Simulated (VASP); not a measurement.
Write the native input for VASP 6.6.1 that does the following.

```
Task                   : single point
Functional             : PBE
Potentials or basis    : VASP PAW PBE potentials, release 64 (Au, Cu, Ni)
Cutoff                 : 600 eV
k mesh                 : 10 × 10 × 4
Occupations            : gaussian, width 0.1 eV
Spin                   : collinear spin, ferromagnetic start
Starting moments       : [0.0, 0.6, 1.0] μB
Dipole correction      : no
Further INCAR settings : ALGO = Normal; EDIFF = 1e-06; NBANDS = 27
```

The structure of CuNiAu lies in POSCAR:

```
CuNiAu
1.0
    2.7458229106      0.0000000000      0.0000000000
   -1.3729114553      2.3779523948      0.0000000000
    0.0000000000      0.0000000000      6.3409791168
Au Cu Ni
1 1 1
Direct
    0.3333333333      0.6666666667      0.9978560000
    0.0000000000      0.0000000000      0.3509230000
    0.6666666667      0.3333333333      0.6512210000
```

The input as run:

INCAR

```
  ALGO = Normal
  EDIFF = 1E-6
  ENCUT = 600
  GGA = PE
  GGA_COMPAT = F
  ISIF = 2
  ISMEAR = 0
  ISPIN = 2
  LASPH = T
  LCHARG = F
  LMAXMIX = 4
  LORBIT = 11
  LREAL = F
  LWAVE = F
  MAGMOM = 0 0.6 1
  NBANDS = 27
  NELM = 200
  PREC = Accurate
  SIGMA = 0.1
```

KPOINTS

```
k-points
0
Gamma
  10 10 4
```

Potentials or basis: VASP PAW PBE potentials, release 64 (Au, Cu, Ni).

The run is started by

```bash
$ cat potpaw_PBE.64/Au/POTCAR potpaw_PBE.64/Cu/POTCAR potpaw_PBE.64/Ni/POTCAR > POTCAR
$ mpirun -np 1 vasp_std > vasp.out
```

Results of the run:

* Pressure: 1.2 GPa
* Largest force: 0.024 eV/Å
* Net moment: 0.15 μB per cell
* Site moments: Au -0.01; Cu -0.01; Ni +0.19 μB
* Valence electrons inside the program's atomic spheres: Au 9.78; Cu 9.92; Ni 9.12

Wall time 3.8 min on 1 thread of Oxide Virtual Turin-like Processor (shared host), peak memory 0.25 GiB.
